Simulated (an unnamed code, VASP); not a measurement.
SnO: VASP beside the unnamed code

```
Sn O
1.0
     3.82016    0.00000    0.00000
     0.00000    3.82016    0.00000
     0.00000    0.00000   22.22608
Sn O
4 4
Direct
  0.75000 0.25000 0.20246
  0.25000 0.75000 0.30878
  0.75000 0.25000 0.49775
  0.25000 0.75000 0.60407
  0.25000 0.25000 0.25562
  0.75000 0.75000 0.25562
  0.25000 0.25000 0.55091
  0.75000 0.75000 0.55091
```

Alike in both runs: task single point; functional PBE; dispersion D3(BJ); k mesh 7 × 7 × 1; occupations gaussian, width 0.05 eV; no spin polarisation.

```csv
,VASP,unnamed code
version,VASP 6.6.1,unnamed code
potentials or method,"VASP PAW PBE potentials, release 64 (Sn_d, O_h)","scalar-relativistic, plane waves, PAW"
plane-wave cutoff (eV),1000,420
valence electrons in the cell,80,80
```

VASP gave:

| Item | Value |
| --- | --- |
| gap on the k mesh at the Fermi level (eV) | 2.57 |
| least direct gap on the mesh (eV) | 2.59 |
| rms of the force components (eV/Å) | 0.056 |

What did the unnamed code give for the same quantities?

gap on the k mesh at the Fermi level (eV): 2.62; least direct gap on the mesh (eV): 2.63; rms of the force components (eV/Å): 0.027.

Cost of the runs:

- unnamed code: 8.5 s of wall time on 2 threads of an Arm Neoverse V2, started by `dft run input.yaml --threads 2 --pin off --max-ram 6144MiB --backend cpu --events-out ev --progress --plain --runs-dir out`.

Each time is that of a single run on a host shared with other jobs, which can slow it. A time includes anything else that the run computed. The unnamed code was a development build. These times show the scale of the cost.
